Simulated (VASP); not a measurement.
# PbS2 (R-3m) in VASP: further runs

The runs below take PbS2 through single point, with LDA, PBE.

Everything below comes from runs of VASP 6.6.1. Logs are shortened: lines on timing, memory, paths and dates and some standing lists are left out, and cuts for length are marked.

### 1 The cell of the first run

It takes space group R-3m (No. 166, trigonal). Conventional cell: a = 3.820 Å, b = 3.820 Å, c = 17.692 Å, α = 90.00°, β = 90.00°, γ = 120.00°. Pb (site symmetry -3m) has 6 S at 2.68 Å within 3.5 Å. Within 3.9 Å of S (site symmetry 3m) lie 3 Pb at 2.68 Å and 12 S at 3.60 to 3.82 Å.

### 2 Single point, LDA

Contents of INCAR:

```
PREC     = Accurate       # precision mode
ENCUT    = 500            # plane-wave cutoff, eV
EDIFF    = 1E-6           # SCF threshold, eV
ISMEAR   = -1             # smearing method
SIGMA    = 0.02           # smearing width, eV
LREAL    = False          # projectors in reciprocal space
LASPH    = True           # aspherical terms in the spheres
NELM     = 120            # most SCF steps
ALGO     = Normal         # electronic algorithm
ISIF     = 2              # what is computed and relaxed
LWAVE    = False          # write WAVECAR
LCHARG   = True           # write CHGCAR
LELF     = True           # ELF
LVHAR    = True         
NBANDS   = 20             # bands
GGA_COMPAT= False
```

Contents of KPOINTS:

```
Automatic mesh
0
Gamma
  8 8 8
```

Contents of POSCAR:

```
PbS2
1.0
    1.9098773987      1.1026682303      5.8973836042
   -1.9098773987      1.1026682303      5.8973836042
    0.0000000000     -2.2053364605      5.8973836042
Pb S
1 2
Direct
    0.0000000000      0.0000000000      0.0000000000
    0.2472450479      0.2472450479      0.2472450479
    0.7527549521      0.7527549521      0.7527549521
```

Potentials or basis: VASP PAW LDA potentials, release 64 (Pb_d, S).

Started as:

```console
> cat potpaw_LDA.64/Pb_d/POTCAR potpaw_LDA.64/S/POTCAR > POTCAR
> mpirun -np 1 vasp_std > vasp.out
```

OUTCAR:

```text
PREC = Accurate
   ENCUT = 500
   EDIFF = 1E-6
   ISMEAR = -1
   LREAL = False
   LASPH = True
   NELM = 120
   ISIF = 2

 ion  position               nearest neighbor table
   1  0.000  0.000  0.000-   3 2.68   2 2.68   3 2.68   3 2.68   2 2.68   2 2.68
   2  0.247  0.247  0.247-   1 2.68   1 2.68   1 2.68
   3  0.753  0.753  0.753-   1 2.68   1 2.68   1 2.68

  LATTYP: Found a trigonal (rhomboedric) cell.
 ALAT       =     6.2962403289
 COS(alpha) =     0.8159743413

  Lattice vectors:

 A1 = (   1.9098773987,   1.1026682303,   5.8973836042)
 A2 = (  -1.9098773987,   1.1026682303,   5.8973836042)
 A3 = (   0.0000000000,  -2.2053364605,   5.8973836042)

Analysis of symmetry for initial positions (statically):
=====================================================================
 Subroutine PRICEL returns:
 Original cell was already a primitive cell.

 Routine SETGRP: Setting up the symmetry group for a
 trigonal (rhombohedral) supercell.

 Subroutine GETGRP returns: Found 12 space group operations
 (whereof 12 operations were pure point group operations)
 out of a pool of 12 trial point group operations.

The static configuration has the point symmetry D_3d.

Analysis of symmetry for dynamics (positions and initial velocities):
=====================================================================
 Subroutine PRICEL returns:
 Original cell was already a primitive cell.

 Routine SETGRP: Setting up the symmetry group for a
 trigonal (rhombohedral) supercell.

 Subroutine GETGRP returns: Found 12 space group operations
 (whereof 12 operations were pure point group operations)
 out of a pool of 12 trial point group operations.

The dynamic configuration has the point symmetry D_3d.

 Subroutine INISYM returns: Found 12 space group operations
 (whereof 12 operations are pure point group operations),
 and found     1 'primitive' translations

----------------------------------------------------------------------------------------

                                     Primitive cell

  volume of cell :      74.5180

  direct lattice vectors                    reciprocal lattice vectors
     1.909877399  1.102668230  5.897383604     0.261796909  0.151148516  0.056522240
    -1.909877399  1.102668230  5.897383604    -0.261796909  0.151148516  0.056522240
     0.000000000 -2.205336460  5.897383604     0.000000000 -0.302297032  0.056522240

  length of vectors
     6.296240329  6.296240329  6.296240329     0.307535785  0.307535785  0.307535785

  position of ions in fractional coordinates (direct lattice)
     0.000000000  0.000000000  0.000000000
     0.247245048  0.247245048  0.247245048
     0.752754952  0.752754952  0.752754952

  ion indices of the primitive-cell ions
   primitive index   ion index
                 1           1
                 2           2
                 3           3

----------------------------------------------------------------------------------------

 KPOINTS: Automatic mesh

Automatic generation of k-mesh.
 Grid dimensions read from file:
 generate k-points for:    8    8    8

 Generating k-lattice:

  Cartesian coordinates                     Fractional coordinates (reciprocal lattice)
     0.032724614  0.018893565  0.007065280     0.125000000  0.000000000  0.000000000
    -0.032724614  0.018893565  0.007065280     0.000000000  0.125000000  0.000000000
     0.000000000 -0.037787129  0.007065280     0.000000000  0.000000000  0.125000000

  Length of vectors
     0.038441973  0.038441973  0.038441973

  Shift w.r.t. Gamma in fractional coordinates (k-lattice)
     0.000000000  0.000000000  0.000000000

 Subroutine IBZKPT returns following result:
 ===========================================

 Found     65 irreducible k-points:

 Following reciprocal coordinates:
            Coordinates               Weight
  0.000000  0.000000  0.000000      1.000000
  0.125000  0.000000  0.000000      6.000000
  0.250000  0.000000  0.000000      6.000000
  0.375000  0.000000  0.000000      6.000000
  0.500000  0.000000  0.000000      3.000000
  0.125000  0.125000  0.000000      6.000000
[... 16 lines left out ...]
  0.250000  0.125000  0.125000      6.000000
  0.375000  0.125000  0.125000      6.000000
 [... further k-points ...]
   k-points           NKPTS =     65   k-points in BZ     NKDIM =     65   number of bands    NBANDS=     20
   number of dos      NEDOS =    301   number of ions     NIONS =      3
   total plane-waves  NPLWV = 110592
   dimension x,y,z NGX =    48 NGY =   48 NGZ =   48
   dimension x,y,z NGXF=    96 NGYF=   96 NGZF=   96
   ions per type =               1   2
   NGX,Y,Z   is equivalent  to a cutoff of  12.67, 12.67, 12.67 a.u.
   NGXF,Y,Z  is equivalent  to a cutoff of  25.35, 25.35, 25.35 a.u.
 SYSTEM =  unknown system
   PREC   = accura    normal or accurate (medium, high low for compatibility)
   ISTART =      0    job   : 0-new  1-cont  2-samecut
   ICHARG =      2    charge: 1-file 2-atom 10-const
   ISPIN  =      1    spin polarized calculation?
   LNONCOLLINEAR =      F non collinear calculations
   LSORBIT =      F    spin-orbit coupling
   LASPH  =      T    aspherical Exc in radial PAW
   ENCUT  =  500.0 eV  36.75 Ry    6.06 a.u.  11.48 11.48 11.48*2*pi/ulx,y,z
   NELM   =    120;   NELMIN=  2; NELMDL= -5     # of ELM steps
   EDIFF  = 0.1E-05   stopping-criterion for ELM
   LREAL  =      F    real-space projection
   EDIFFG = 0.1E-04   stopping-criterion for IOM
   NSW    =      0    number of steps for IOM
   IBRION =     -1    ionic relax: 0-MD 1-quasi-New 2-CG
   NFREE  =      0    steps in history (QN), initial steepest desc. (CG)
   ISIF   =      2    stress and relaxation
   ISYM   =      2    0-nonsym 1-usesym 2-fastsym
   POTIM  = 0.5000    time-step for ionic-motion
   TEBEG  =    0.0;   TEEND  =   0.0 temperature during run
   PSTRESS=    0.0 pullay stress
   NELECT =      26.0000    total number of electrons
   NUPDOWN=      -1.0000    fix difference up-down
   EMIN   =  10.00;   EMAX   =-10.00  energy-range for DOS
   EFERMI =   0.00;   METHOD = LEGACY
   ISMEAR =    -1;   SIGMA  =   0.02  broadening in eV -4-tet -1-fermi 0-gaus
   EFERMI_NEDOS =   21; number of points for ismear=-14 and -15
   IALGO  =     38    algorithm
   IMIX   =      4    mixing-type and parameters
     AMIX     =   0.40;   BMIX     =  1.00
     AMIX_MAG =   1.60;   BMIX_MAG =  1.00
  volume/ion in A,a.u.               =      24.84       167.62
  Fermi-wavevector in a.u.,A,eV,Ry     =   1.152512  2.177933 18.072413  1.328285
  Thomas-Fermi vector in A             =   2.289163
   LORBIT       =      0    0 simple, 1 ext, 2 COOP (PROOUT), +10 PAW based schemes
   GGA     = CA    functional components
   LHFCALC =     F    Hartree Fock is set to
   AEXX    =    0.0000 exact exchange contribution
   IVDW    =     0    specifies the selected vdW correction
   LEPSILON=     F    determine dielectric tensor
   LRPA    =     F    only Hartree local field effects (RPA)
 non-spin polarized calculation
  energy-cutoff  :      500.00
  volume of cell :       74.52
 maximum number of plane-waves:      1909
 NGX is ok and might be reduce to    48
   NGX = 23   NGY = 23   NGZ = 23

 number of electron      25.9999998 magnetization

 Free energy of the ion-electron system (eV)
  ---------------------------------------------------
  ext. energy  EPLUGINS =         0.00000000
  ---------------------------------------------------
  free energy    TOTEN  =       -13.53369906 eV

  energy without entropy =      -13.53289013  energy(sigma->0) =      -13.53329459

 E-fermi :   3.9487     XC(G=0):  -9.7565

 val. band max:        3.9149788697   @ k =  -0.1250   0.1250   0.0000
 cond. band min:       3.9612534707   @ k =   0.5000   0.5000   0.0000
 fundamental gap:      0.0462746010
 Fermi energy:         3.9486618208

 k-point     1 :       0.0000    0.0000    0.0000
  band No.  band energies     occupation
      1     -12.4915      2.00000
      2     -12.4915      2.00000
      3     -12.4288      2.00000
      4     -12.3651      2.00000
      5     -12.3651      2.00000
      6      -9.7126      2.00000
[... 12 lines left out ...]
     19      12.9160      0.00000
     20      12.9160      0.00000

 k-point     2 :       0.1250    0.0000    0.0000
  band No.  band energies     occupation
      1     -12.5230      2.00000
      2     -12.4760      2.00000
      3     -12.4141      2.00000
      4     -12.3783      2.00000
      5     -12.3637      2.00000
      6      -9.5459      2.00000
[... 12 lines left out ...]
     19      13.1311      0.00000
     20      13.3012      0.00000

 k-point     3 :       0.2500    0.0000    0.0000
  band No.  band energies     occupation
      1     -12.6070      2.00000
      2     -12.4484      2.00000
      3     -12.4117      2.00000
      4     -12.3676      2.00000
      5     -12.3499      2.00000
      6      -9.0546      2.00000
[... 12 lines left out ...]
     19      12.5771      0.00000
     20      13.7257      0.00000

 k-point     4 :       0.3750    0.0000    0.0000
  band No.  band energies     occupation
      1     -12.6917      2.00000
      2     -12.4380      2.00000
      3     -12.4319      2.00000
      4     -12.3315      2.00000
      5     -12.3179      2.00000
      6      -8.3138      2.00000
[... 12 lines left out ...]
     19      12.7072      0.00000
     20      13.7837      0.00000

 k-point     5 :       0.5000    0.0000    0.0000
  band No.  band energies     occupation
      1     -12.7261      2.00000
      2     -12.4400      2.00000
      3     -12.4373      2.00000
      4     -12.3168      2.00000
      5     -12.3007      2.00000
      6      -7.7135      2.00000
[... 12 lines left out ...]
     19      12.9671      0.00000
     20      14.1908      0.00000

 k-point     6 :       0.1250    0.1250    0.0000
  band No.  band energies     occupation
      1     -12.5230      2.00000
      2     -12.4760      2.00000
      3     -12.4139      2.00000
      4     -12.3784      2.00000
      5     -12.3637      2.00000
      6      -9.5382      2.00000
[... 12 lines left out ...]
     19      13.0657      0.00000
     20      13.3135      0.00000

 k-point     7 :       0.2500    0.1250    0.0000
  band No.  band energies     occupation
      1     -12.5716      2.00000
      2     -12.4684      2.00000
      3     -12.3936      2.00000
      4     -12.3902      2.00000
      5     -12.3528      2.00000
      6      -9.2007      2.00000
[... 12 lines left out ...]
     19      12.7979      0.00000
     20      13.1767      0.00000
[... 277 lines left out ...]
 k-point    20 :      -0.3750    0.3750    0.0000
  band No.  band energies     occupation
      1     -12.6396      2.00000
      2     -12.5403      2.00000
      3     -12.3917      2.00000
      4     -12.3450      2.00000
      5     -12.3236      2.00000
      6      -7.4251      2.00000
[... 12 lines left out ...]
     19      12.9265      0.00000
     20      14.1496      0.00000

 k-point    21 :       0.5000    0.5000    0.0000
  band No.  band energies     occupation
      1     -12.7252      2.00000
      2     -12.4399      2.00000
      3     -12.4369      2.00000
      4     -12.3162      2.00000
      5     -12.3007      2.00000
      6      -7.8219      2.00000
[... 12 lines left out ...]
     19      13.1842      0.00000
     20      15.4534      0.00000

 k-point    22 :       0.1250    0.1250    0.1250
  band No.  band energies     occupation
      1     -12.4915      2.00000
      2     -12.4915      2.00000
      3     -12.4288      2.00000
      4     -12.3651      2.00000
      5     -12.3651      2.00000
      6      -9.6873      2.00000
[... 12 lines left out ...]
     19      12.9835      0.00000
     20      12.9836      0.00000

 k-point    23 :       0.2500    0.1250    0.1250
  band No.  band energies     occupation
      1     -12.5231      2.00000
      2     -12.4760      2.00000
      3     -12.4141      2.00000
      4     -12.3783      2.00000
      5     -12.3637      2.00000
      6      -9.5044      2.00000
[... 12 lines left out ...]
     19      13.0662      0.00000
     20      13.3203      0.00000

 k-point    24 :       0.3750    0.1250    0.1250
  band No.  band energies     occupation
      1     -12.6076      2.00000
      2     -12.4484      2.00000
      3     -12.4119      2.00000
      4     -12.3674      2.00000
      5     -12.3499      2.00000
      6      -8.9973      2.00000
[... 12 lines left out ...]
     19      12.1809      0.00000
     20      13.2155      0.00000

 [... further k-points ...]

------------------------ aborting loop because EDIFF is reached ----------------------------------------

  FORCE on cell =-STRESS in cart. coord.  units (eV):
  Direction    XX          YY          ZZ          XY          YZ          ZX
  --------------------------------------------------------------------------------------
  -------------------------------------------------------------------------------------
  Total       -0.8489338     -0.8489338     -0.8593652      0.0000000     -0.0000000      0.0000000
  in kB      -18.2525452    -18.2525452    -18.4768268      0.0000000     -0.0000000      0.0000000
  external PRESSURE =     -18.3273057 kB  Pullay stress =       0.0000000 kB

 VOLUME and BASIS-vectors are now :
 -----------------------------------------------------------------------------
  energy-cutoff  :      500.00
  volume of cell :       74.52
      direct lattice vectors                 reciprocal lattice vectors
     1.909877399  1.102668230  5.897383604     0.261796909  0.151148516  0.056522240
    -1.909877399  1.102668230  5.897383604    -0.261796909  0.151148516  0.056522240
     0.000000000 -2.205336460  5.897383604     0.000000000 -0.302297032  0.056522240

 POSITION                                       TOTAL-FORCE (eV/Angst)
 -----------------------------------------------------------------------------------
      0.00000      0.00000      0.00000         0.000000      0.000000      0.000000
      0.00000      0.00000      4.37430        -0.000000      0.000000      0.043174
      0.00000      0.00000     13.31785        -0.000000     -0.000000     -0.043174
 -----------------------------------------------------------------------------------
    total drift:                               -0.000000     -0.000000      0.000000

  FREE ENERGIE OF THE ION-ELECTRON SYSTEM (eV)
  ---------------------------------------------------
  free  energy   TOTEN  =       -13.5336990558 eV

  energy  without entropy=      -13.5328901253  energy(sigma->0) =      -13.53329459
```

It took 5.9 min on 1 thread of Intel Xeon 8259CL, shared host; peak memory 0.31 GiB.

Results:

```
Free energy            : -13.5337 eV
Pressure               : -1.8 GPa
Largest force          : 0.043 eV/Å
Band gap on the k mesh : 0.05 eV (least direct gap 0.28 eV)
```

Forces on the atoms (eV/Å):
```
Pb   0.000  0.000  0.000
S    0.000  0.000  0.043
S    0.000  0.000 -0.043
```

Caveat: spin-orbit coupling is left out, which moves the levels of the heavy elements.

### 3 Single point, PBE, non-collinear spin, zero start, spin-orbit coupling

Contents of INCAR:

```
PREC = Accurate ; ENCUT = 500
EDIFF = 1E-6 ; ISMEAR = -1
SIGMA = 0.02 ; LREAL = F
LASPH = T ; NELM = 200
ALGO = Normal ; ISIF = 2
LWAVE = F ; LCHARG = T
MAGMOM = 0 0 0 0 0 0 0 0 0 ; LORBIT = 11
LSORBIT = T ; GGA_COMPAT = F
LORBMOM = T ; GGA = PE
LVHAR = T ; NBANDS = 39
```

Contents of KPOINTS:

```
regular mesh
0
Gamma
  6 6 6
```

POSCAR is that of step 2.

Potentials or basis: VASP PAW PBE potentials, release 64 (Pb_d, S).

Started as:

```console
> cat potpaw_PBE.64/Pb_d/POTCAR potpaw_PBE.64/S/POTCAR > POTCAR
> mpirun -np 1 vasp_ncl > vasp.out
```

OUTCAR:

```text
PREC = Accurate
   ENCUT = 500
   EDIFF = 1E-6
   ISMEAR = -1
   LREAL = F
   LASPH = T
   NELM = 200
   ISIF = 2
   LORBIT = 11
   LSORBIT = T
   GGA = PE

 ion  position               nearest neighbor table
   1  0.000  0.000  0.000-   3 2.68   2 2.68   3 2.68   3 2.68   2 2.68   2 2.68
   2  0.247  0.247  0.247-   1 2.68   1 2.68   1 2.68
   3  0.753  0.753  0.753-   1 2.68   1 2.68   1 2.68

  LATTYP: Found a trigonal (rhomboedric) cell.
 ALAT       =     6.2962403289
 COS(alpha) =     0.8159743413

  Lattice vectors:

 A1 = (   1.9098773987,   1.1026682303,   5.8973836042)
 A2 = (  -1.9098773987,   1.1026682303,   5.8973836042)
 A3 = (   0.0000000000,  -2.2053364605,   5.8973836042)

Analysis of symmetry for initial positions (statically):
=====================================================================
 Subroutine PRICEL returns:
[... 1308 lines left out ...]
     0.0000000     0.0000000     0.0000000     0.0000000     0.0000000     0.0000000     0.0000000
     0.0000000     0.0000000     0.0000000     0.0000000     0.0000000     0.0000000     0.0000000
     0.0000000     0.0000000     0.0000000     0.0000000     0.0000000     0.0000000     0.0000000

 total charge

# of ion       s       p       d       tot
------------------------------------------
    1        1.177   0.812   9.915  11.905
    2        1.375   2.288   0.000   3.663
    3        1.375   2.288   0.000   3.663
--------------------------------------------------
tot          3.928   5.388   9.915  19.231

 magnetization (x)

# of ion       s       p       d       tot
------------------------------------------
    1       -0.000  -0.000  -0.000  -0.000
    2       -0.000   0.000   0.000  -0.000
    3       -0.000   0.000   0.000  -0.000
--------------------------------------------------
tot         -0.000  -0.000  -0.000  -0.000

 magnetization (y)

# of ion       s       p       d       tot
------------------------------------------
    1        0.000   0.000   0.000   0.000
    2        0.000   0.000   0.000   0.000
    3        0.000   0.000   0.000   0.000
--------------------------------------------------
tot          0.000   0.000   0.000   0.000

 magnetization (z)

# of ion       s       p       d       tot
------------------------------------------
    1        0.000   0.000   0.000   0.000
    2        0.000   0.000   0.000   0.000
    3        0.000   0.000   0.000   0.000
--------------------------------------------------
tot          0.000   0.000   0.000   0.000
```

OSZICAR:

```text
N       E                     dE             d eps       ncg     rms          rms(c)
DAV:   1     0.266865387272E+03    0.26687E+03   -0.11208E+04  2496   0.131E+03
DAV:   2     0.218265622017E+02   -0.24504E+03   -0.23250E+03  2559   0.362E+02
DAV:   3    -0.105780810443E+02   -0.32405E+02   -0.31285E+02  3168   0.149E+02
DAV:   4    -0.123797824197E+02   -0.18017E+01   -0.17867E+01  3129   0.365E+01
DAV:   5    -0.124708035612E+02   -0.91021E-01   -0.90988E-01  3752   0.846E+00    0.706E+00
DAV:   6    -0.120329974829E+02    0.43781E+00   -0.57399E-01  3665   0.139E+01    0.478E+00
DAV:   7    -0.120248428102E+02    0.81547E-02   -0.30723E-01  3634   0.359E+00    0.202E+00
DAV:   8    -0.120250669919E+02   -0.22418E-03   -0.25061E-02  3841   0.218E+00    0.644E-01
DAV:   9    -0.120253801615E+02   -0.31317E-03   -0.26282E-03  3394   0.464E-01    0.201E-01
DAV:  10    -0.120253608900E+02    0.19271E-04   -0.46235E-04  3601   0.261E-01    0.880E-02
DAV:  11    -0.120253965641E+02   -0.35674E-04   -0.18122E-04  3363   0.951E-02    0.230E-02
DAV:  12    -0.120254095983E+02   -0.13034E-04   -0.31747E-05  3586   0.697E-02    0.221E-02
DAV:  13    -0.120254102865E+02   -0.68826E-06   -0.30436E-06  2979   0.139E-02
   1 F= -.12025410E+02 E0= -.12025219E+02  d E =-.381701E-03  mag=    -0.0000     0.0000     0.0000
```

It took 14 min on 1 thread of Intel Xeon 8259CL, shared host; peak memory 0.78 GiB.

What came out:

```
Free energy                                           : -12.0254 eV
Pressure                                              : 2.6 GPa
Largest force                                         : 0.163 eV/Å
Net moment                                            : 0.00 μB per cell
Valence electrons inside the program's atomic spheres : Pb 11.90; S 3.66
```

Forces on the atoms (eV/Å):
```
Pb   0.000  0.000  0.000
S    0.000  0.000 -0.163
S    0.000  0.000  0.163
```

Moments on the atoms (μB; x, y, z):
```
Pb  0.00 0.00 0.00
S   0.00 0.00 0.00
S   0.00 0.00 0.00
```
